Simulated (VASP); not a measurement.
CsH, 4 atoms in the cell. The structure is hexagonal, space group P6_3/mmc (No. 194). Conventional cell: a = 5.339 Å, b = 5.339 Å, c = 6.352 Å, α = 90.00°, β = 90.00°, γ = 120.00°. Cs (site symmetry -6m2) has 5 H at 3.08 to 3.18 Å within 4.1 Å. Within 4.1 Å of H (site symmetry -6m2) lie 5 Cs at 3.08 to 3.18 Å. 

```yaml
Program: VASP 6.6.1
Task: single point
Functional: r2SCAN
Potentials_or_basis: VASP PAW PBE potentials, release 64 (Cs_sv, H)
Cutoff: 520 eV
k_mesh: 6 × 6 × 4
Occupations: gaussian, width 0.01 eV
Spin: no spin polarisation
Dipole_correction: no
Further_INCAR_settings: ALGO = Normal; EDIFF = 1e-06; NBANDS = 18
```

Potentials or basis: VASP PAW PBE potentials, release 64 (Cs_sv, H).

Command:

```bash
$ cat potpaw_PBE.64/Cs_sv/POTCAR potpaw_PBE.64/H/POTCAR > POTCAR
$ cp INCAR.step1 INCAR
$ mpirun -np 1 vasp_std > vasp.out
$ cp INCAR.step2 INCAR
$ mpirun -np 1 vasp_std > vasp.out
```

Hardware: 1 thread of AMD EPYC 9R45 96-Core Processor (Zen 5), with other jobs on the host.

Question: Estimate the wall time of this run.

Answer: Wall time 2 min on 1 thread of AMD EPYC 9R45 96-Core Processor (Zen 5), with other jobs on the host, peak memory 0.27 GiB. Counts: k points 21.
